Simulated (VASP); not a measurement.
Write the native input for VASP 6.6.1 that does the following.

```yaml
Task: single point
Functional: PBE
Potentials_or_basis: VASP PAW PBE potentials, release 64 (C)
Cutoff: 520 eV
k_mesh: 10 × 10 × 2
Occupations: gaussian, width 0.05 eV
Spin: no spin polarisation
Dipole_correction: no
Further_INCAR_settings: ALGO = Normal; EDIFF = 1e-06; NBANDS = 36; ISYM = 0
```

The structure of C lies in POSCAR:

```
C
1.0
    1.7857375322     -1.7857375322      0.0000000000
    1.7857375322      0.0000000000     -1.7857375322
    8.0358188949      6.2500813627      7.1429501288
C
12
Direct
    0.5312333333      0.6666666667      0.2708666667
   -0.0521000000      0.0000000000      0.1042000000
    0.1145666667      0.3333333333      0.4375333333
    0.2812333333      0.6666666667      0.7708666667
    0.6979000000      1.0000000000      0.6042000000
   -0.1354333333      0.3333333333      0.9375333333
    0.4687333333      0.6666666667      0.3958666667
    0.8854000000      1.0000000000      0.2292000000
    0.0520666667      0.3333333333      0.5625333333
    0.2187333333      0.6666666667      0.8958666667
   -0.3646000000      0.0000000000      0.7292000000
    0.3020666667      0.3333333333      0.0625333333
```

This cell differs from its parent crystal: the part above a cut slid along it.

These files were run (other wordings do the same):

INCAR

```
SYSTEM = C
ALGO     = Normal         ! electronic algorithm
EDIFF    = 1E-6           ! SCF threshold, eV
ENCUT    = 520            ! plane-wave cutoff, eV
GGA      = PE             ! functional
ISIF     = 2              ! what is computed and relaxed
ISMEAR   = 0              ! smearing method
ISYM     = 0            
LASPH    = .True.         ! aspherical terms in the spheres
LCHARG   = .False.        ! write CHGCAR
LREAL    = .False.        ! projectors in reciprocal space
LWAVE    = .False.        ! write WAVECAR
NBANDS   = 36             ! bands
NELM     = 60             ! most SCF steps
PREC     = Accurate       ! precision mode
SIGMA    = 0.05           ! smearing width, eV
```

KPOINTS

```
k-points
0
Gamma
  10 10 2
  0 0 0
```

Potentials or basis: VASP PAW PBE potentials, release 64 (C).

Run with:

```bash
$ cat potpaw_PBE.64/C/POTCAR > POTCAR
$ mpirun -np 1 vasp_std > vasp.out
```

Results of the run:

| Quantity | Value |
| --- | --- |
| Pressure | 3.1 GPa |
| Largest force | 3.212 eV/Å |
| Band gap on the k mesh | zero (bands 24 and 25 overlap by 0.18 eV) |

Caveat: the cell differs from its parent crystal (the part above a cut slid along it); the stress differs along the axes, from -4 to 18 GPa; forces of over 1 eV/Å act on the atoms, so gaps and moduli don't describe the material at rest.

Run time: 2.5 min on 1 thread of Intel(R) Xeon(R) Platinum 8559C (Emerald Rapids), with other jobs on the host, peak memory 0.28 GiB.
